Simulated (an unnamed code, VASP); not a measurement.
**ScIn in VASP and in the unnamed code**

```xyz
2
Lattice="3.2216 0.0000 0.0000 0.0000 3.2216 0.0000 0.0000 0.0000 4.3075" Properties=species:S:1:pos:R:3 pbc="T T T"
Sc    0.0000    0.0000    0.0000
In    1.6108    1.6108    2.1537
```

Change from the starting cell: volume scaled by 1, crystal datasets.

Alike in both runs: task electric field gradients; functional PBEsol; k mesh 11 × 11 × 8; occupations fermi-dirac, width 0.05 eV; collinear spin.

|  | VASP | unnamed code |
| --- | --- | --- |
| version | VASP 6.6.1 | unnamed code |
| potentials or method | VASP PAW PBE potentials, release 64 (Sc_sv, In_d), cutoff 520 eV | all-electron PAW with datasets made for the crystal, scalar-relativistic |

```csv
,VASP,unnamed code,unnamed code less VASP
pressure (GPa),-2.4,-2.4,-0.02
net moment per atom (μB),0.15,0.15,+0.001
size of the moment on the site where the two differ most (μB),0.21,0.22,+0.011
size of Vzz on the site where it differs most (V/Å²),115.6,120.7,+5.08
```

VASP's potentials were made for PBE, not for PBEsol. Site moments also hang on the region over which each program counts them. The unnamed code ran all-electron here, and VASP with PAW potentials.

Run times:

|  | VASP | unnamed code |
| --- | --- | --- |
| wall time | not given | 38 s |
| run on | 1 core | 1 thread |
| processor | Intel Xeon 6975P-C (Granite Rapids) | AMD EPYC 7R43 (Zen 3) |
| launch command | `mpirun -np 1 vasp_std > vasp.out` | `dft run input.yaml --threads 1 --pin off --max-ram 2048MiB --backend cpu --events-out ev --progress --plain --runs-dir out` |

Each run was timed once on a host shared with other jobs, which can slow it. A run may also have computed things that aren't shown. The unnamed code was a development build. These times show the scale of the cost.
